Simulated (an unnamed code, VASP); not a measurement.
# One calculation of WS2, two programs

```
W S
1.0
     1.57381    0.90864    6.37024
    -1.57381    0.90864    6.37024
     0.00000   -1.81728    6.37024
W S
1 2
Direct
  0.99933 0.99933 0.99933
  0.74797 0.74797 0.74797
  0.58401 0.58401 0.58401
```

Alike in both runs: task single point; functional PBEsol; k mesh 8 × 8 × 8; non-collinear spin, spin-orbit coupling.

|  | VASP | unnamed code |
| --- | --- | --- |
| version | VASP 6.6.1 | unnamed code |
| potentials or method | VASP PAW PBE potentials, release 64 (W_sv, S), cutoff 520 eV | all-electron LAPW |
| occupations | gaussian, width 0.01 eV | fixed |

|  | VASP | unnamed code | unnamed code less VASP |
| --- | --- | --- | --- |
| pressure (GPa) | 0.3 | 0.0 | -0.37 |
| rms of the force components (eV/Å) | 0.022 | 0.001 | -0.0210 |

VASP's potentials were made for PBE, not for PBEsol. Atom by atom the forces differ by 0.022 eV/Å (rms over components). The unnamed code ran all-electron here, and VASP with PAW potentials.

Time and hardware:

|  | VASP | unnamed code |
| --- | --- | --- |
| wall time | not given | 7.4 min |
| run on | 1 core | 1 thread |
| processor | Intel Xeon 6975P-C (Granite Rapids) | Intel Xeon 6975P-C (Granite Rapids) |
| launch command | `mpirun -np 1 vasp_ncl > vasp.out` | `dft run input.yaml --threads 1 --pin off --max-ram 3072MiB --backend cpu --events-out ev --progress --plain --runs-dir out` |

Each time is that of a single run on a host shared with other jobs, which can slow it. A time includes anything else that the run computed. The unnamed code was a development build. These times show the scale of the cost.
